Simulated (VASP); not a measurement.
# TiN (Fm-3m) in VASP: single point with LDA

Aim: the single point of TiN with LDA.

All numbers are computed with VASP 6.6.1; they aren't measurements. Logs are shortened: lines on timing, memory, paths and dates and some standing lists are left out, and cuts for length are marked.

## Step 1: The cell of the first run

It takes space group Fm-3m (No. 225, cubic). Conventional cell: a = 4.172 Å, b = 4.172 Å, c = 4.172 Å, α = 90.00°, β = 90.00°, γ = 90.00°. Within 2.8 Å of Ti (site symmetry m-3m) lie 6 N at 2.09 Å. N (site symmetry m-3m) has 6 Ti at 2.09 Å within 2.8 Å.

## Step 2: Single point, LDA

The input, INCAR:

```
PREC     = Accurate       # precision mode
ENCUT    = 600            # plane-wave cutoff, eV
EDIFF    = 1E-6           # SCF threshold, eV
ISMEAR   = 0              # smearing method
SIGMA    = 0.1            # smearing width, eV
LREAL    = False          # projectors in reciprocal space
LASPH    = True           # aspherical terms in the spheres
NELM     = 120            # most SCF steps
ALGO     = Normal         # electronic algorithm
ISIF     = 2              # what is computed and relaxed
LWAVE    = False          # write WAVECAR
LCHARG   = False          # write CHGCAR
GGA      = CA             # functional
NBANDS   = 16             # bands
GGA_COMPAT= False
```

The input, KPOINTS:

```
Automatic mesh
0
Gamma
  18 18 18
```

The input, POSCAR:

```
TiN
1.0
    0.0000000000      2.0858878504      2.0858878504
    2.0858878504      0.0000000000      2.0858878504
    2.0858878504      2.0858878504      0.0000000000
Ti N
1 1
Direct
    0.0000000000      0.0000000000      0.0000000000
    0.5000000000      0.5000000000      0.5000000000
```

Potentials or basis: VASP PAW LDA potentials, release 64 (Ti_sv, N).

Run with:

```console
$ cat potpaw_LDA.64/Ti_sv/POTCAR potpaw_LDA.64/N/POTCAR > POTCAR
$ mpirun -np 1 vasp_std > vasp.out
```

OUTCAR:

```text
PREC = Accurate
   ENCUT = 600
   EDIFF = 1E-6
   ISMEAR = 0
   LREAL = False
   LASPH = True
   NELM = 120
   ISIF = 2
   GGA = CA

 ion  position               nearest neighbor table
   1  0.000  0.000  0.000-   2 2.09   2 2.09   2 2.09   2 2.09   2 2.09   2 2.09
   2  0.500  0.500  0.500-   1 2.09   1 2.09   1 2.09   1 2.09   1 2.09   1 2.09

  LATTYP: Found a face centered cubic cell.
 ALAT       =     4.1717757008

  Lattice vectors:

 A1 = (   0.0000000000,   2.0858878504,   2.0858878504)
 A2 = (   2.0858878504,   0.0000000000,   2.0858878504)
 A3 = (   2.0858878504,   2.0858878504,   0.0000000000)

Analysis of symmetry for initial positions (statically):
=====================================================================
 Subroutine PRICEL returns:
 Original cell was already a primitive cell.

 Routine SETGRP: Setting up the symmetry group for a
 face centered cubic supercell.

 Subroutine GETGRP returns: Found 48 space group operations
 (whereof 48 operations were pure point group operations)
 out of a pool of 48 trial point group operations.

The static configuration has the point symmetry O_h .

Analysis of symmetry for dynamics (positions and initial velocities):
=====================================================================
 Subroutine PRICEL returns:
 Original cell was already a primitive cell.

 Routine SETGRP: Setting up the symmetry group for a
 face centered cubic supercell.

 Subroutine GETGRP returns: Found 48 space group operations
 (whereof 48 operations were pure point group operations)
 out of a pool of 48 trial point group operations.

The dynamic configuration has the point symmetry O_h .

 Subroutine INISYM returns: Found 48 space group operations
 (whereof 48 operations are pure point group operations),
 and found     1 'primitive' translations

----------------------------------------------------------------------------------------

                                     Primitive cell

  volume of cell :      18.1511

  direct lattice vectors                    reciprocal lattice vectors
     0.000000000  2.085887850  2.085887850    -0.239706080  0.239706080  0.239706080
     2.085887850  0.000000000  2.085887850     0.239706080 -0.239706080  0.239706080
     2.085887850  2.085887850  0.000000000     0.239706080  0.239706080 -0.239706080

  length of vectors
     2.949890888  2.949890888  2.949890888     0.415183109  0.415183109  0.415183109

  position of ions in fractional coordinates (direct lattice)
     0.000000000  0.000000000  0.000000000
     0.500000000  0.500000000  0.500000000

  ion indices of the primitive-cell ions
   primitive index   ion index
                 1           1
                 2           2

----------------------------------------------------------------------------------------

 KPOINTS: Automatic mesh

Automatic generation of k-mesh.
 Grid dimensions read from file:
 generate k-points for:   18   18   18

 Generating k-lattice:

  Cartesian coordinates                     Fractional coordinates (reciprocal lattice)
    -0.013317004  0.013317004  0.013317004     0.055555556  0.000000000  0.000000000
     0.013317004 -0.013317004  0.013317004     0.000000000  0.055555556  0.000000000
     0.013317004  0.013317004 -0.013317004     0.000000000  0.000000000  0.055555556

  Length of vectors
     0.023065728  0.023065728  0.023065728

  Shift w.r.t. Gamma in fractional coordinates (k-lattice)
     0.000000000  0.000000000  0.000000000

 Subroutine IBZKPT returns following result:
 ===========================================

 Found    195 irreducible k-points:

 Following reciprocal coordinates:
            Coordinates               Weight
  0.000000  0.000000  0.000000      1.000000
  0.055556  0.000000  0.000000      8.000000
  0.111111  0.000000  0.000000      8.000000
  0.166667  0.000000  0.000000      8.000000
  0.222222  0.000000  0.000000      8.000000
  0.277778  0.000000  0.000000      8.000000
[... 16 lines left out ...]
 -0.277778  0.055556  0.000000     24.000000
 -0.222222  0.055556  0.000000     24.000000
 [... further k-points ...]
   k-points           NKPTS =    195   k-points in BZ     NKDIM =    195   number of bands    NBANDS=     16
   number of dos      NEDOS =    301   number of ions     NIONS =      2
   total plane-waves  NPLWV =  13824
   dimension x,y,z NGX =    24 NGY =   24 NGZ =   24
   dimension x,y,z NGXF=    48 NGYF=   48 NGZF=   48
   ions per type =               1   1
   NGX,Y,Z   is equivalent  to a cutoff of  13.53, 13.53, 13.53 a.u.
   NGXF,Y,Z  is equivalent  to a cutoff of  27.05, 27.05, 27.05 a.u.
 SYSTEM =  unknown system
   PREC   = accura    normal or accurate (medium, high low for compatibility)
   ISTART =      0    job   : 0-new  1-cont  2-samecut
   ICHARG =      2    charge: 1-file 2-atom 10-const
   ISPIN  =      1    spin polarized calculation?
   LNONCOLLINEAR =      F non collinear calculations
   LSORBIT =      F    spin-orbit coupling
   LASPH  =      T    aspherical Exc in radial PAW
   ENCUT  =  600.0 eV  44.10 Ry    6.64 a.u.   5.89  5.89  5.89*2*pi/ulx,y,z
   NELM   =    120;   NELMIN=  2; NELMDL= -5     # of ELM steps
   EDIFF  = 0.1E-05   stopping-criterion for ELM
   LREAL  =      F    real-space projection
[... 7 lines left out ...]
   TEBEG  =    0.0;   TEEND  =   0.0 temperature during run
   PSTRESS=    0.0 pullay stress
   NELECT =      17.0000    total number of electrons
   NUPDOWN=      -1.0000    fix difference up-down
   EMIN   =  10.00;   EMAX   =-10.00  energy-range for DOS
   EFERMI =   0.00;   METHOD = LEGACY
   ISMEAR =     0;   SIGMA  =   0.10  broadening in eV -4-tet -1-fermi 0-gaus
   EFERMI_NEDOS =   21; number of points for ismear=-14 and -15
   IALGO  =     38    algorithm
   IMIX   =      4    mixing-type and parameters
     AMIX     =   0.40;   BMIX     =  1.00
     AMIX_MAG =   1.60;   BMIX_MAG =  1.00
  volume/ion in A,a.u.               =       9.08        61.24
  Fermi-wavevector in a.u.,A,eV,Ry     =   1.601733  3.026837 34.906418  2.565549
  Thomas-Fermi vector in A             =   2.698665
   LORBIT       =      0    0 simple, 1 ext, 2 COOP (PROOUT), +10 PAW based schemes
   GGA     = CA    functional components
   LHFCALC =     F    Hartree Fock is set to
   AEXX    =    0.0000 exact exchange contribution
   IVDW    =     0    specifies the selected vdW correction
   LEPSILON=     F    determine dielectric tensor
   LRPA    =     F    only Hartree local field effects (RPA)
 non-spin polarized calculation
 Gauss-broadening in eV      SIGMA  =   0.10
  energy-cutoff  :      600.00
  volume of cell :       18.15
 maximum number of plane-waves:       620
   NGX = 11   NGY = 11   NGZ = 11

 number of electron      16.9999996 magnetization

 Free energy of the ion-electron system (eV)
  ---------------------------------------------------
  ext. energy  EPLUGINS =         0.00000000
  ---------------------------------------------------
  free energy    TOTEN  =       -21.67364307 eV

  energy without entropy =      -21.66979330  energy(sigma->0) =      -21.67171819

 E-fermi :  11.8595     XC(G=0): -13.6469

 val. band max:       11.8242337441   @ k =   0.5000   0.2222   0.0000
 cond. band min:      11.8667001833   @ k =   0.1111   0.0556   0.0000
 fundamental gap:      0.0424664392
 Fermi energy:        11.8594970628

 k-point     1 :       0.0000    0.0000    0.0000
  band No.  band energies     occupation
      1     -45.2075      2.00000
      2     -21.5230      2.00000
      3     -21.5230      2.00000
      4     -21.5230      2.00000
      5      -5.2663      2.00000
      6       9.8057      2.00000
[... 8 lines left out ...]
     15      25.1971      0.00000
     16      32.3462      0.00000

 k-point     2 :       0.0556    0.0000    0.0000
  band No.  band energies     occupation
      1     -45.2036      2.00000
      2     -21.5487      2.00000
      3     -21.5251      2.00000
      4     -21.5251      2.00000
      5      -5.1992      2.00000
      6       9.4173      2.00000
[... 8 lines left out ...]
     15      25.2678      0.00000
     16      32.2393      0.00000

 k-point     3 :       0.1111    0.0000    0.0000
  band No.  band energies     occupation
      1     -45.1926      2.00000
      2     -21.6221      2.00000
      3     -21.5309      2.00000
      4     -21.5309      2.00000
      5      -5.0032      2.00000
      6       8.6033      2.00000
[... 8 lines left out ...]
     15      25.4050      0.00000
     16      31.9544      0.00000

 k-point     4 :       0.1667    0.0000    0.0000
  band No.  band energies     occupation
      1     -45.1756      2.00000
      2     -21.7330      2.00000
      3     -21.5399      2.00000
      4     -21.5399      2.00000
      5      -4.6937      2.00000
      6       7.6462      2.00000
[... 8 lines left out ...]
     15      25.4374      0.00000
     16      31.3640      0.00000

 k-point     5 :       0.2222    0.0000    0.0000
  band No.  band energies     occupation
      1     -45.1547      2.00000
      2     -21.8663      2.00000
      3     -21.5508      2.00000
      4     -21.5508      2.00000
      5      -4.2949      2.00000
      6       6.6571      2.00000
[... 8 lines left out ...]
     15      25.3006      0.00000
     16      30.4911      0.00000

 k-point     6 :       0.2778    0.0000    0.0000
  band No.  band energies     occupation
      1     -45.1323      2.00000
      2     -22.0053      2.00000
      3     -21.5625      2.00000
      4     -21.5625      2.00000
      5      -3.8392      2.00000
      6       5.7050      2.00000
[... 8 lines left out ...]
     15      25.1982      0.00000
     16      29.4652      0.00000

 k-point     7 :       0.3333    0.0000    0.0000
  band No.  band energies     occupation
      1     -45.1112      2.00000
      2     -22.1334      2.00000
      3     -21.5733      2.00000
      4     -21.5733      2.00000
      5      -3.3690      2.00000
      6       4.8468      2.00000
[... 8 lines left out ...]
     15      25.3644      0.00000
     16      28.4520      0.00000

 k-point     8 :       0.3889    0.0000    0.0000
  band No.  band energies     occupation
      1     -45.0939      2.00000
      2     -22.2360      2.00000
      3     -21.5822      2.00000
      4     -21.5822      2.00000
      5      -2.9411      2.00000
      6       4.1432      2.00000
[... 8 lines left out ...]
     15      25.7484      0.00000
     16      27.5945      0.00000

 k-point     9 :       0.4444    0.0000    0.0000
  band No.  band energies     occupation
      1     -45.0826      2.00000
      2     -22.3022      2.00000
      3     -21.5879      2.00000
      4     -21.5879      2.00000
      5      -2.6298      2.00000
      6       3.6677      2.00000
[... 8 lines left out ...]
     15      26.1160      0.00000
     16      27.0149      0.00000
[... 172 lines left out ...]
 k-point    19 :       0.5000    0.0556    0.0000
  band No.  band energies     occupation
      1     -45.0775      2.00000
      2     -22.3131      2.00000
      3     -21.6043      2.00000
      4     -21.5956      2.00000
      5      -2.5595      2.00000
      6       3.5907      2.00000
[... 8 lines left out ...]
     15      26.1410      0.00000
     16      26.8001      0.00000

 k-point    20 :      -0.4444    0.0556    0.0000
  band No.  band energies     occupation
      1     -45.0788      2.00000
      2     -22.3056      2.00000
      3     -21.6085      2.00000
      4     -21.5901      2.00000
      5      -2.5950      2.00000
      6       3.6425      2.00000
[... 8 lines left out ...]
     15      26.0803      0.00000
     16      26.8207      0.00000

 k-point    21 :      -0.3889    0.0556    0.0000
  band No.  band energies     occupation
      1     -45.0876      2.00000
      2     -22.2546      2.00000
      3     -21.6081      2.00000
      4     -21.5810      2.00000
      5      -2.8352      2.00000
      6       4.0007      2.00000
[... 8 lines left out ...]
     15      25.7967      0.00000
     16      27.1763      0.00000

 k-point    22 :      -0.3333    0.0556    0.0000
  band No.  band energies     occupation
      1     -45.1029      2.00000
      2     -22.1654      2.00000
      3     -21.6031      2.00000
      4     -21.5694      2.00000
      5      -3.2158      2.00000
      6       4.6021      2.00000
[... 8 lines left out ...]
     15      25.4254      0.00000
     16      27.8137      0.00000

 k-point    23 :      -0.2778    0.0556    0.0000
  band No.  band energies     occupation
      1     -45.1227      2.00000
      2     -22.0476      2.00000
      3     -21.5941      2.00000
      4     -21.5567      2.00000
      5      -3.6625      2.00000
      6       5.3720      2.00000
[... 8 lines left out ...]
     15      25.1998      0.00000
     16      28.6269      0.00000

 k-point    24 :      -0.2222    0.0556    0.0000
  band No.  band energies     occupation
      1     -45.1447      2.00000
      2     -21.9144      2.00000
      3     -21.5819      2.00000
      4     -21.5444      2.00000
      5      -4.1142      2.00000
      6       6.2449      2.00000
[... 8 lines left out ...]
     15      25.2545      0.00000
     16      29.5013      0.00000

 [... further k-points ...]

------------------------ aborting loop because EDIFF is reached ----------------------------------------

  FORCE on cell =-STRESS in cart. coord.  units (eV):
  Direction    XX          YY          ZZ          XY          YZ          ZX
  --------------------------------------------------------------------------------------
  -------------------------------------------------------------------------------------
  Total        0.1087582      0.1087582      0.1087582     -0.0000000      0.0000000      0.0000000
  in kB        9.5999662      9.5999662      9.5999662     -0.0000000      0.0000000      0.0000000
  external PRESSURE =       9.5999662 kB  Pullay stress =       0.0000000 kB

 VOLUME and BASIS-vectors are now :
 -----------------------------------------------------------------------------
  energy-cutoff  :      600.00
  volume of cell :       18.15
      direct lattice vectors                 reciprocal lattice vectors
     0.000000000  2.085887850  2.085887850    -0.239706080  0.239706080  0.239706080
     2.085887850  0.000000000  2.085887850     0.239706080 -0.239706080  0.239706080
     2.085887850  2.085887850  0.000000000     0.239706080  0.239706080 -0.239706080

 POSITION                                       TOTAL-FORCE (eV/Angst)
 -----------------------------------------------------------------------------------
      0.00000      0.00000      0.00000         0.000000      0.000000      0.000000
      2.08589      2.08589      2.08589        -0.000000     -0.000000     -0.000000
 -----------------------------------------------------------------------------------
    total drift:                                0.000000     -0.000000     -0.000000

  FREE ENERGIE OF THE ION-ELECTRON SYSTEM (eV)
  ---------------------------------------------------
  free  energy   TOTEN  =       -21.6736430750 eV

  energy  without entropy=      -21.6697933005  energy(sigma->0) =      -21.67171819
```

Run time: 28 s. Hardware: 1 thread of Intel Xeon 8481C, shared host; peak memory 0.18 GiB.

Results:

* Free energy: -21.6736 eV
* Pressure: 1.0 GPa
* Band gap on the k mesh: zero (an odd number of electrons rules out a gap without spin polarisation)

Levels at points of the mesh, in eV from the Fermi level:
| k point | band 5 | band 6 | band 7 | band 8 | band 9 | band 10 | band 11 | band 12 | band 13 | band 14 |
| --- | --- | --- | --- | --- | --- | --- | --- | --- | --- | --- |
| (0.00, 0.00, 0.00) | -17.13 | -2.05 | -2.05 | -2.05 | -0.68 | -0.68 | -0.68 | 0.61 | 0.61 | 6.15 |
| (0.50, 0.00, 0.00) | -14.37 | -8.36 | -5.73 | -5.73 | 1.83 | 1.83 | 2.57 | 6.16 | 6.16 | 6.37 |
| (0.50, 0.50, 0.00) | -15.69 | -5.87 | -3.32 | -3.24 | -3.24 | 1.77 | 2.60 | 2.60 | 4.07 | 11.29 |

Caveat: an odd number of electrons without spin polarisation forces a metal; a magnetic or distorted state may lie lower.

The gap in the log of VASP goes by the Fermi energy; the results here count the filled bands.